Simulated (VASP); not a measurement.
# MgS (F-43m) in VASP: single point with PBEsol

Aim: the single point of MgS with PBEsol.

Program: VASP 6.6.1. These are calculated values, not measurements. Logs are shortened: lines on timing, memory, paths and dates and some standing lists are left out, and cuts for length are marked.

### 1 The cell of the first run

It takes space group F-43m (No. 216, cubic). Conventional cell: a = 5.652 Å, b = 5.652 Å, c = 5.652 Å, α = 90.00°, β = 90.00°, γ = 90.00°. Mg (site symmetry -43m) has 4 S at 2.45 Å within 3.2 Å. S (site symmetry -43m) has 4 Mg at 2.45 Å within 3.2 Å.

### 2 Single point, PBEsol

Contents of INCAR:

```
SYSTEM = MgS
PREC = Accurate
ENCUT = 600
EDIFF = 1E-6
ISMEAR = 0
SIGMA = 0.02
LREAL = .FALSE.
LASPH = .TRUE.
NELM = 120
ALGO = Normal
ISIF = 2
LWAVE = .FALSE.
LCHARG = .FALSE.
GGA = PS
NBANDS = 11
GGA_COMPAT = .FALSE.
```

Contents of KPOINTS:

```
Automatic mesh
0
G
  8 8 8
  0 0 0
```

Contents of POSCAR:

```
MgS
1.0
    0.0000000000      2.8257734639      2.8257734639
    2.8257734639      0.0000000000      2.8257734639
    2.8257734639      2.8257734639      0.0000000000
Mg S
1 1
Direct
    0.0000000000      0.0000000000      0.0000000000
    0.2500000000      0.2500000000      0.2500000000
```

Potentials or basis: VASP PAW PBE potentials, release 64 (Mg, S).

Started as:

```sh
$ cat potpaw_PBE.64/Mg/POTCAR potpaw_PBE.64/S/POTCAR > POTCAR
$ mpirun -np 1 vasp_std > vasp.out
```

OUTCAR:

```text
SYSTEM = MgS
   PREC = Accurate
   ENCUT = 600
   EDIFF = 1E-6
   ISMEAR = 0
   LREAL = .FALSE.
   LASPH = .TRUE.
   NELM = 120
   ISIF = 2
   GGA = PS

 ion  position               nearest neighbor table
   1  0.000  0.000  0.000-   2 2.45   2 2.45   2 2.45   2 2.45
   2  0.250  0.250  0.250-   1 2.45   1 2.45   1 2.45   1 2.45

  LATTYP: Found a face centered cubic cell.
 ALAT       =     5.6515469278

  Lattice vectors:

 A1 = (   0.0000000000,   2.8257734639,   2.8257734639)
 A2 = (   2.8257734639,   0.0000000000,   2.8257734639)
 A3 = (   2.8257734639,   2.8257734639,   0.0000000000)

Analysis of symmetry for initial positions (statically):
=====================================================================
 Subroutine PRICEL returns:
 Original cell was already a primitive cell.

 Routine SETGRP: Setting up the symmetry group for a
 face centered cubic supercell.

 Subroutine GETGRP returns: Found 24 space group operations
 (whereof 24 operations were pure point group operations)
 out of a pool of 48 trial point group operations.

The static configuration has the point symmetry T_d .

Analysis of symmetry for dynamics (positions and initial velocities):
=====================================================================
 Subroutine PRICEL returns:
 Original cell was already a primitive cell.

 Routine SETGRP: Setting up the symmetry group for a
 face centered cubic supercell.

 Subroutine GETGRP returns: Found 24 space group operations
 (whereof 24 operations were pure point group operations)
 out of a pool of 48 trial point group operations.

The dynamic configuration has the point symmetry T_d .

 Subroutine INISYM returns: Found 24 space group operations
 (whereof 24 operations are pure point group operations),
 and found     1 'primitive' translations

----------------------------------------------------------------------------------------

                                     Primitive cell

  volume of cell :      45.1276

  direct lattice vectors                    reciprocal lattice vectors
     0.000000000  2.825773464  2.825773464    -0.176942705  0.176942705  0.176942705
     2.825773464  0.000000000  2.825773464     0.176942705 -0.176942705  0.176942705
     2.825773464  2.825773464  0.000000000     0.176942705  0.176942705 -0.176942705

  length of vectors
     3.996247157  3.996247157  3.996247157     0.306473755  0.306473755  0.306473755

  position of ions in fractional coordinates (direct lattice)
     0.000000000  0.000000000  0.000000000
     0.250000000  0.250000000  0.250000000

  ion indices of the primitive-cell ions
   primitive index   ion index
                 1           1
                 2           2

----------------------------------------------------------------------------------------

 KPOINTS: Automatic mesh

Automatic generation of k-mesh.
 Grid dimensions read from file:
 generate k-points for:    8    8    8

 Generating k-lattice:

  Cartesian coordinates                     Fractional coordinates (reciprocal lattice)
    -0.022117838  0.022117838  0.022117838     0.125000000  0.000000000  0.000000000
     0.022117838 -0.022117838  0.022117838     0.000000000  0.125000000  0.000000000
     0.022117838  0.022117838 -0.022117838     0.000000000  0.000000000  0.125000000

  Length of vectors
     0.038309219  0.038309219  0.038309219

  Shift w.r.t. Gamma in fractional coordinates (k-lattice)
     0.000000000  0.000000000  0.000000000

 Subroutine IBZKPT returns following result:
 ===========================================

 Found     29 irreducible k-points:

 Following reciprocal coordinates:
            Coordinates               Weight
  0.000000  0.000000  0.000000      1.000000
  0.125000  0.000000  0.000000      8.000000
  0.250000  0.000000  0.000000      8.000000
  0.375000  0.000000  0.000000      8.000000
  0.500000  0.000000  0.000000      4.000000
  0.125000  0.125000  0.000000      6.000000
[... 16 lines left out ...]
  0.500000  0.250000  0.125000     48.000000
 -0.375000  0.250000  0.125000     24.000000
 [... further k-points ...]
   k-points           NKPTS =     29   k-points in BZ     NKDIM =     29   number of bands    NBANDS=     11
   number of dos      NEDOS =    301   number of ions     NIONS =      2
   total plane-waves  NPLWV =  32768
   dimension x,y,z NGX =    32 NGY =   32 NGZ =   32
   dimension x,y,z NGXF=    64 NGYF=   64 NGZF=   64
   ions per type =               1   1
   NGX,Y,Z   is equivalent  to a cutoff of  13.31, 13.31, 13.31 a.u.
   NGXF,Y,Z  is equivalent  to a cutoff of  26.62, 26.62, 26.62 a.u.
 SYSTEM =  MgS
   PREC   = accura    normal or accurate (medium, high low for compatibility)
   ISTART =      0    job   : 0-new  1-cont  2-samecut
   ICHARG =      2    charge: 1-file 2-atom 10-const
   ISPIN  =      1    spin polarized calculation?
   LNONCOLLINEAR =      F non collinear calculations
   LSORBIT =      F    spin-orbit coupling
   LASPH  =      T    aspherical Exc in radial PAW
   ENCUT  =  600.0 eV  44.10 Ry    6.64 a.u.   7.98  7.98  7.98*2*pi/ulx,y,z
   NELM   =    120;   NELMIN=  2; NELMDL= -5     # of ELM steps
   EDIFF  = 0.1E-05   stopping-criterion for ELM
   LREAL  =      F    real-space projection
   EDIFFG = 0.1E-04   stopping-criterion for IOM
   NSW    =      0    number of steps for IOM
   IBRION =     -1    ionic relax: 0-MD 1-quasi-New 2-CG
   NFREE  =      0    steps in history (QN), initial steepest desc. (CG)
   ISIF   =      2    stress and relaxation
   ISYM   =      2    0-nonsym 1-usesym 2-fastsym
   POTIM  = 0.5000    time-step for ionic-motion
   TEBEG  =    0.0;   TEEND  =   0.0 temperature during run
   PSTRESS=    0.0 pullay stress
   NELECT =       8.0000    total number of electrons
   NUPDOWN=      -1.0000    fix difference up-down
   EMIN   =  10.00;   EMAX   =-10.00  energy-range for DOS
   EFERMI =   0.00;   METHOD = LEGACY
   ISMEAR =     0;   SIGMA  =   0.02  broadening in eV -4-tet -1-fermi 0-gaus
   EFERMI_NEDOS =   21; number of points for ismear=-14 and -15
   IALGO  =     38    algorithm
   IMIX   =      4    mixing-type and parameters
     AMIX     =   0.40;   BMIX     =  1.00
     AMIX_MAG =   1.60;   BMIX_MAG =  1.00
  volume/ion in A,a.u.               =      22.56       152.27
  Fermi-wavevector in a.u.,A,eV,Ry     =   0.919653  1.737893 11.507294  0.845762
  Thomas-Fermi vector in A             =   2.044871
   LORBIT       =      0    0 simple, 1 ext, 2 COOP (PROOUT), +10 PAW based schemes
   GGA     = PS    functional components
   LHFCALC =     F    Hartree Fock is set to
   AEXX    =    0.0000 exact exchange contribution
   IVDW    =     0    specifies the selected vdW correction
   LEPSILON=     F    determine dielectric tensor
   LRPA    =     F    only Hartree local field effects (RPA)
 non-spin polarized calculation
 Gauss-broadening in eV      SIGMA  =   0.02
  energy-cutoff  :      600.00
  volume of cell :       45.13
 maximum number of plane-waves:      1540
   NGX = 15   NGY = 15   NGZ = 15

 number of electron       8.0000000 magnetization

 Free energy of the ion-electron system (eV)
  ---------------------------------------------------
  ext. energy  EPLUGINS =         0.00000000
  ---------------------------------------------------
  free energy    TOTEN  =        -8.91806681 eV

  energy without entropy =       -8.91806681  energy(sigma->0) =       -8.91806681

 E-fermi :   1.1638     XC(G=0):  -8.5979

 val. band max:        1.0352197611   @ k =   0.0000   0.0000   0.0000
 cond. band min:       4.3580579053   @ k =   0.0000   0.0000   0.0000
 fundamental gap:      3.3228381442
 Fermi energy:         1.1637711817

 k-point     1 :       0.0000    0.0000    0.0000
  band No.  band energies     occupation
      1     -10.2521      2.00000
      2       1.0352      2.00000
      3       1.0352      2.00000
      4       1.0352      2.00000
      5       4.3581      0.00000
      6       8.9219      0.00000
      7       8.9219      0.00000
      8       8.9219      0.00000
      9      11.8304      0.00000
     10      11.8304      0.00000
     11      14.6267      0.00000

 k-point     2 :       0.1250    0.0000    0.0000
  band No.  band energies     occupation
      1     -10.1624      2.00000
      2       0.3310      2.00000
      3       0.9810      2.00000
      4       0.9810      2.00000
      5       5.0347      0.00000
      6       8.7275      0.00000
      7       9.1008      0.00000
      8       9.1008      0.00000
      9      11.3485      0.00000
     10      11.3485      0.00000
     11      13.9771      0.00000

 k-point     3 :       0.2500    0.0000    0.0000
  band No.  band energies     occupation
      1      -9.9299      2.00000
      2      -0.8658      2.00000
      3       0.8586      2.00000
      4       0.8586      2.00000
      5       5.8982      0.00000
      6       8.7448      0.00000
      7       9.1278      0.00000
      8       9.1278      0.00000
      9      11.3989      0.00000
     10      11.3989      0.00000
     11      13.1151      0.00000

 k-point     4 :       0.3750    0.0000    0.0000
  band No.  band energies     occupation
      1      -9.6689      2.00000
      2      -1.8090      2.00000
      3       0.7466      2.00000
      4       0.7466      2.00000
      5       6.0792      0.00000
      6       8.7585      0.00000
      7       8.7585      0.00000
      8       9.2685      0.00000
      9      12.7169      0.00000
     10      12.7169      0.00000
     11      13.1431      0.00000
[... 239 lines left out ...]
 k-point    22 :       0.3750    0.2500    0.1250
  band No.  band energies     occupation
      1      -9.7497      2.00000
      2      -1.0730      2.00000
      3       0.1702      2.00000
      4       0.6501      2.00000
      5       6.6215      0.00000
      6       7.9196      0.00000
      7       8.5199      0.00000
      8      10.1823      0.00000
      9      10.6920      0.00000
     10      13.3832      0.00000
     11      15.3477      0.00000

 k-point    23 :       0.5000    0.2500    0.1250
  band No.  band energies     occupation
      1      -9.5330      2.00000
      2      -1.5838      2.00000
      3      -0.1871      2.00000
      4       0.4696      2.00000
      5       6.8902      0.00000
      6       7.7206      0.00000
      7       8.8605      0.00000
      8      10.0150      0.00000
      9      11.8352      0.00000
     10      14.4704      0.00000
     11      15.0563      0.00000

 k-point    24 :      -0.3750    0.2500    0.1250
  band No.  band energies     occupation
      1      -9.4365      2.00000
      2      -1.8048      2.00000
      3      -0.2933      2.00000
      4       0.3726      2.00000
      5       6.9672      0.00000
      6       7.4307      0.00000
      7       9.7156      0.00000
      8       9.8099      0.00000
      9      12.3739      0.00000
     10      13.7906      0.00000
     11      15.2124      0.00000

 [... further k-points ...]

------------------------ aborting loop because EDIFF is reached ----------------------------------------

  FORCE on cell =-STRESS in cart. coord.  units (eV):
  Direction    XX          YY          ZZ          XY          YZ          ZX
  --------------------------------------------------------------------------------------
  -------------------------------------------------------------------------------------
  Total       -0.0181503     -0.0181503     -0.0181503      0.0000000      0.0000000      0.0000000
  in kB       -0.6443964     -0.6443964     -0.6443964      0.0000000      0.0000000      0.0000000
  external PRESSURE =      -0.6443964 kB  Pullay stress =       0.0000000 kB

 VOLUME and BASIS-vectors are now :
 -----------------------------------------------------------------------------
  energy-cutoff  :      600.00
  volume of cell :       45.13
      direct lattice vectors                 reciprocal lattice vectors
     0.000000000  2.825773464  2.825773464    -0.176942705  0.176942705  0.176942705
     2.825773464  0.000000000  2.825773464     0.176942705 -0.176942705  0.176942705
     2.825773464  2.825773464  0.000000000     0.176942705  0.176942705 -0.176942705

 POSITION                                       TOTAL-FORCE (eV/Angst)
 -----------------------------------------------------------------------------------
      0.00000      0.00000      0.00000         0.000000      0.000000      0.000000
      1.41289      1.41289      1.41289        -0.000000     -0.000000     -0.000000
 -----------------------------------------------------------------------------------
    total drift:                               -0.000000     -0.000000     -0.000000

  FREE ENERGIE OF THE ION-ELECTRON SYSTEM (eV)
  ---------------------------------------------------
  free  energy   TOTEN  =        -8.9180668116 eV

  energy  without entropy=       -8.9180668116  energy(sigma->0) =       -8.91806681
```

Wall time 12 s (1 thread of Intel Xeon 6975P-C (Granite Rapids), shared host); peak memory 0.17 GiB.

What came out:

```
Free energy            : -8.9181 eV
Pressure               : -0.1 GPa
Band gap on the k mesh : 3.32 eV
```

Levels at points of the mesh, in eV from the valence-band top:
| k point | band 2 | band 3 | band 4 | band 5 | band 6 | band 7 |
| --- | --- | --- | --- | --- | --- | --- |
| (0.00, 0.00, 0.00) | 0.00 | 0.00 | 0.00 | 3.32 | 7.89 | 7.89 |
| (0.50, 0.00, 0.00) | -3.20 | -0.33 | -0.33 | 5.01 | 7.55 | 7.55 |
| (0.50, 0.50, 0.00) | -2.87 | -1.06 | -1.06 | 3.71 | 5.55 | 11.08 |

Caveat: the PAW data sets were made with another functional, which shifts forces and pressure a little. A k mesh can miss the band edges.
